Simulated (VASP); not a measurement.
# InSbO (P-6m2) in VASP: single point with PBEsol

Aim: the single point of InSbO with PBEsol.

Program: VASP 6.6.1. These are calculated values, not measurements. Logs are shortened: lines on timing, memory, paths and dates and some standing lists are left out, and cuts for length are marked.

## Step 1: The cell of the first run

It takes space group P-6m2 (No. 187, hexagonal). Conventional cell: a = 3.880 Å, b = 3.880 Å, c = 5.369 Å, α = 90.00°, β = 90.00°, γ = 120.00°. Within 4.6 Å of In (site symmetry -6m2) lie 6 Sb at 3.50 Å and 6 O at 3.50 Å and 6 In at 3.88 Å. Within 3.0 Å of Sb (site symmetry -6m2) lie 3 O at 2.24 Å. O (site symmetry -6m2) has 3 Sb at 2.24 Å within 3.0 Å.

## Step 2: Single point, PBEsol

INCAR reads:

```
SYSTEM = InSbO
  PREC = Accurate
  ENCUT = 600
  EDIFF = 1E-6
  ISMEAR = 0
  SIGMA = 0.1
  LREAL = .FALSE.
  LASPH = .TRUE.
  NELM = 120
  ALGO = Normal
  ISIF = 2
  LWAVE = .FALSE.
  LCHARG = .FALSE.
  GGA = PS
  NBANDS = 19
  GGA_COMPAT = .FALSE.
```

KPOINTS reads:

```
regular mesh
0
G
  12 12 12
  0 0 0
```

POSCAR reads:

```
InSbO
1.0
    3.8801013819     -0.0000000027      0.0000000000
   -1.9400506886      3.3602663674      0.0000000000
    0.0000000000      0.0000000000      5.3687290611
In Sb O
1 1 1
Direct
    0.0000000000      0.0000000000      0.0000000000
    0.6666666667      0.3333333333      0.5000000000
    0.3333333333      0.6666666667      0.5000000000
```

Potentials or basis: VASP PAW PBE potentials, release 64 (In_d, Sb, O).

Started as:

```console
$ cat potpaw_PBE.64/In_d/POTCAR potpaw_PBE.64/Sb/POTCAR potpaw_PBE.64/O/POTCAR > POTCAR
$ mpirun -np 1 vasp_std > vasp.out
```

OUTCAR:

```text
SYSTEM = InSbO
   PREC = Accurate
   ENCUT = 600
   EDIFF = 1E-6
   ISMEAR = 0
   LREAL = .FALSE.
   LASPH = .TRUE.
   NELM = 120
   ISIF = 2
   GGA = PS

 ion  position               nearest neighbor table
   1  0.000  0.000  0.000-   2 3.50   2 3.50   2 3.50   2 3.50   2 3.50   2 3.50
   2  0.667  0.333  0.500-   3 2.24   3 2.24   3 2.24   1 3.50   1 3.50   1 3.50   1 3.50   1 3.50
                             1 3.50
   3  0.333  0.667  0.500-   2 2.24   2 2.24   2 2.24

  LATTYP: Found a hexagonal cell.
 ALAT       =     3.8801013819
 C/A-ratio  =     1.3836569029

  Lattice vectors:

 A1 = (   3.8801013819,  -0.0000000027,   0.0000000000)
 A2 = (  -1.9400506886,   3.3602663674,   0.0000000000)
 A3 = (   0.0000000000,   0.0000000000,   5.3687290611)

Analysis of symmetry for initial positions (statically):
=====================================================================
 Subroutine PRICEL returns:
 Original cell was already a primitive cell.

 Routine SETGRP: Setting up the symmetry group for a
 hexagonal supercell.

 Subroutine GETGRP returns: Found 12 space group operations
 (whereof 12 operations were pure point group operations)
 out of a pool of 24 trial point group operations.

The static configuration has the point symmetry D_3h.

Analysis of symmetry for dynamics (positions and initial velocities):
=====================================================================
 Subroutine PRICEL returns:
 Original cell was already a primitive cell.

 Routine SETGRP: Setting up the symmetry group for a
 hexagonal supercell.

 Subroutine GETGRP returns: Found 12 space group operations
 (whereof 12 operations were pure point group operations)
 out of a pool of 24 trial point group operations.

The dynamic configuration has the point symmetry D_3h.

 Subroutine INISYM returns: Found 12 space group operations
 (whereof 12 operations are pure point group operations),
 and found     1 'primitive' translations

----------------------------------------------------------------------------------------

                                     Primitive cell

  volume of cell :      69.9984

  direct lattice vectors                    reciprocal lattice vectors
     3.880101382 -0.000000003  0.000000000     0.257725225  0.148797728  0.000000000
    -1.940050689  3.360266367  0.000000000     0.000000000  0.297595456  0.000000000
     0.000000000  0.000000000  5.368729061     0.000000000  0.000000000  0.186263823

  length of vectors
     3.880101382  3.880101382  5.368729061     0.297595456  0.297595456  0.186263823

  position of ions in fractional coordinates (direct lattice)
     0.000000000  0.000000000  0.000000000
     0.666666667  0.333333333  0.500000000
     0.333333333  0.666666667  0.500000000

  ion indices of the primitive-cell ions
   primitive index   ion index
                 1           1
                 2           2
                 3           3

----------------------------------------------------------------------------------------

 KPOINTS: regular mesh

Automatic generation of k-mesh.
 Grid dimensions read from file:
 generate k-points for:   12   12   12

 Generating k-lattice:

  Cartesian coordinates                     Fractional coordinates (reciprocal lattice)
     0.021477102  0.012399811  0.000000000     0.083333333  0.000000000  0.000000000
     0.000000000  0.024799621  0.000000000    -0.000000000  0.083333333  0.000000000
     0.000000000  0.000000000  0.015521985     0.000000000  0.000000000  0.083333333

  Length of vectors
     0.024799621  0.024799621  0.015521985

  Shift w.r.t. Gamma in fractional coordinates (k-lattice)
     0.000000000  0.000000000  0.000000000

 Subroutine IBZKPT returns following result:
 ===========================================

 Found    133 irreducible k-points:

 Following reciprocal coordinates:
            Coordinates               Weight
  0.000000  0.000000  0.000000      1.000000
  0.083333  0.000000  0.000000      6.000000
  0.166667  0.000000  0.000000      6.000000
  0.250000  0.000000  0.000000      6.000000
  0.333333  0.000000  0.000000      6.000000
  0.416667  0.000000  0.000000      6.000000
[... 16 lines left out ...]
  0.250000  0.000000  0.083333     12.000000
  0.333333  0.000000  0.083333     12.000000
 [... further k-points ...]
   k-points           NKPTS =    133   k-points in BZ     NKDIM =    133   number of bands    NBANDS=     19
   number of dos      NEDOS =    301   number of ions     NIONS =      3
   total plane-waves  NPLWV =  49152
   dimension x,y,z NGX =    32 NGY =   32 NGZ =   48
   dimension x,y,z NGXF=    64 NGYF=   64 NGZF=   96
   ions per type =               1   1   1
   NGX,Y,Z   is equivalent  to a cutoff of  13.71, 13.71, 14.86 a.u.
   NGXF,Y,Z  is equivalent  to a cutoff of  27.42, 27.42, 29.73 a.u.
 SYSTEM =  InSbO
   PREC   = accura    normal or accurate (medium, high low for compatibility)
   ISTART =      0    job   : 0-new  1-cont  2-samecut
   ICHARG =      2    charge: 1-file 2-atom 10-const
   ISPIN  =      1    spin polarized calculation?
   LNONCOLLINEAR =      F non collinear calculations
   LSORBIT =      F    spin-orbit coupling
   LASPH  =      T    aspherical Exc in radial PAW
   ENCUT  =  600.0 eV  44.10 Ry    6.64 a.u.   7.75  7.75 10.72*2*pi/ulx,y,z
   NELM   =    120;   NELMIN=  2; NELMDL= -5     # of ELM steps
   EDIFF  = 0.1E-05   stopping-criterion for ELM
   LREAL  =      F    real-space projection
   EDIFFG = 0.1E-04   stopping-criterion for IOM
   NSW    =      0    number of steps for IOM
   IBRION =     -1    ionic relax: 0-MD 1-quasi-New 2-CG
   NFREE  =      0    steps in history (QN), initial steepest desc. (CG)
   ISIF   =      2    stress and relaxation
   ISYM   =      2    0-nonsym 1-usesym 2-fastsym
   POTIM  = 0.5000    time-step for ionic-motion
   TEBEG  =    0.0;   TEEND  =   0.0 temperature during run
   PSTRESS=    0.0 pullay stress
   NELECT =      24.0000    total number of electrons
   NUPDOWN=      -1.0000    fix difference up-down
   EMIN   =  10.00;   EMAX   =-10.00  energy-range for DOS
   EFERMI =   0.00;   METHOD = LEGACY
   ISMEAR =     0;   SIGMA  =   0.10  broadening in eV -4-tet -1-fermi 0-gaus
   EFERMI_NEDOS =   21; number of points for ismear=-14 and -15
   IALGO  =     38    algorithm
   IMIX   =      4    mixing-type and parameters
     AMIX     =   0.40;   BMIX     =  1.00
     AMIX_MAG =   1.60;   BMIX_MAG =  1.00
  volume/ion in A,a.u.               =      23.33       157.46
  Fermi-wavevector in a.u.,A,eV,Ry     =   1.145818  2.165283 17.863089  1.312900
  Thomas-Fermi vector in A             =   2.282505
   LORBIT       =      0    0 simple, 1 ext, 2 COOP (PROOUT), +10 PAW based schemes
   GGA     = PS    functional components
   LHFCALC =     F    Hartree Fock is set to
   AEXX    =    0.0000 exact exchange contribution
   IVDW    =     0    specifies the selected vdW correction
   LEPSILON=     F    determine dielectric tensor
   LRPA    =     F    only Hartree local field effects (RPA)
 non-spin polarized calculation
 Gauss-broadening in eV      SIGMA  =   0.10
  energy-cutoff  :      600.00
  volume of cell :       70.00
 maximum number of plane-waves:      2374
 NGX is ok and might be reduce to    32

 number of electron      24.0000004 magnetization

 Free energy of the ion-electron system (eV)
  ---------------------------------------------------
  ext. energy  EPLUGINS =         0.00000000
  ---------------------------------------------------
  free energy    TOTEN  =       -13.53517998 eV

  energy without entropy =      -13.52597433  energy(sigma->0) =      -13.53057715

 E-fermi :   6.1825     XC(G=0):  -9.7732

 val. band max:        6.1801678151   @ k =   0.3333   0.0833   0.5000
 cond. band min:       6.1875782867   @ k =   0.2500   0.0000   0.4167
 fundamental gap:      0.0074104716
 Fermi energy:         6.1825456620

 k-point     1 :       0.0000    0.0000    0.0000
  band No.  band energies     occupation
      1     -12.9600      2.00000
      2      -8.5814      2.00000
      3      -8.5547      2.00000
      4      -8.5547      2.00000
      5      -8.5160      2.00000
      6      -8.5160      2.00000
[... 11 lines left out ...]
     18      12.7588      0.00000
     19      16.4121      0.00000

 k-point     2 :       0.0833    0.0000    0.0000
  band No.  band energies     occupation
      1     -12.9329      2.00000
      2      -8.5788      2.00000
      3      -8.5555      2.00000
      4      -8.5493      2.00000
      5      -8.5195      2.00000
      6      -8.5167      2.00000
[... 11 lines left out ...]
     18      12.6785      0.00000
     19      15.4617      0.00000

 k-point     3 :       0.1667    0.0000    0.0000
  band No.  band energies     occupation
      1     -12.8572      2.00000
      2      -8.5752      2.00000
      3      -8.5541      2.00000
      4      -8.5342      2.00000
      5      -8.5291      2.00000
      6      -8.5186      2.00000
[... 11 lines left out ...]
     18      13.4596      0.00000
     19      15.0587      0.00000

 k-point     4 :       0.2500    0.0000    0.0000
  band No.  band energies     occupation
      1     -12.7493      2.00000
      2      -8.5781      2.00000
      3      -8.5449      2.00000
      4      -8.5420      2.00000
      5      -8.5213      2.00000
      6      -8.5136      2.00000
[... 407 lines left out ...]
     18      13.5013      0.00000
     19      15.1168      0.00000

 k-point    23 :       0.2500    0.0000    0.0833
  band No.  band energies     occupation
      1     -12.7489      2.00000
      2      -8.5780      2.00000
      3      -8.5451      2.00000
      4      -8.5414      2.00000
      5      -8.5215      2.00000
      6      -8.5136      2.00000
[... 11 lines left out ...]
     18      13.4663      0.00000
     19      15.2344      0.00000

 k-point    24 :       0.3333    0.0000    0.0833
  band No.  band energies     occupation
      1     -12.6353      2.00000
      2      -8.5839      2.00000
      3      -8.5547      2.00000
      4      -8.5327      2.00000
      5      -8.5241      2.00000
      6      -8.4928      2.00000
[... 11 lines left out ...]
     18      13.0142      0.00000
     19      14.9218      0.00000

 [... further k-points ...]

------------------------ aborting loop because EDIFF is reached ----------------------------------------

  FORCE on cell =-STRESS in cart. coord.  units (eV):
  Direction    XX          YY          ZZ          XY          YZ          ZX
  --------------------------------------------------------------------------------------
  -------------------------------------------------------------------------------------
  Total       -1.5646809     -1.5646809     -1.0751216     -0.0000000      0.0000000      0.0000000
  in kB      -35.8136095    -35.8136095    -24.6082024     -0.0000000      0.0000000      0.0000000
  external PRESSURE =     -32.0784738 kB  Pullay stress =       0.0000000 kB

 VOLUME and BASIS-vectors are now :
 -----------------------------------------------------------------------------
  energy-cutoff  :      600.00
  volume of cell :       70.00
      direct lattice vectors                 reciprocal lattice vectors
     3.880101382 -0.000000003  0.000000000     0.257725225  0.148797728  0.000000000
    -1.940050689  3.360266367  0.000000000     0.000000000  0.297595456  0.000000000
     0.000000000  0.000000000  5.368729061     0.000000000  0.000000000  0.186263823

 POSITION                                       TOTAL-FORCE (eV/Angst)
 -----------------------------------------------------------------------------------
      0.00000      0.00000      0.00000         0.000000     -0.000000      0.000000
      1.94005      1.12009      2.68436         0.000000      0.000000      0.000000
      0.00000      2.24018      2.68436        -0.000000      0.000000      0.000000
 -----------------------------------------------------------------------------------
    total drift:                                0.000001     -0.000000     -0.000000

  FREE ENERGIE OF THE ION-ELECTRON SYSTEM (eV)
  ---------------------------------------------------
  free  energy   TOTEN  =       -13.5351799753 eV

  energy  without entropy=      -13.5259743255  energy(sigma->0) =      -13.53057715
```

It took 2.6 min on 1 thread of Intel Xeon 8481C, shared host; peak memory 0.39 GiB.

What came out:

```yaml
Free_energy: -13.5352 eV
Pressure: -3.2 GPa
Band_gap_on_the_k_mesh: zero (bands 12 and 13 overlap by 3.01 eV)
```

Levels at points of the mesh, in eV from the Fermi level:
| k point | band 10 | band 11 | band 12 | band 13 | band 14 | band 15 |
| --- | --- | --- | --- | --- | --- | --- |
| (0.00, 0.00, 0.00) | -4.99 | -4.63 | -0.28 | 1.92 | 1.92 | 5.84 |
| (0.50, 0.00, 0.00) | -3.74 | -2.81 | -1.25 | -0.28 | 2.13 | 2.47 |
| (0.00, 0.00, 0.50) | -4.99 | -2.83 | 2.25 | 2.30 | 2.30 | 2.34 |
| (0.50, 0.00, 0.50) | -4.34 | -3.32 | -1.43 | 0.06 | 2.82 | 3.12 |

Caveat: the cell stands under tension; the PAW data sets were made with another functional, which shifts forces and pressure a little; spin-orbit coupling is left out, which moves the levels of the heavy elements.
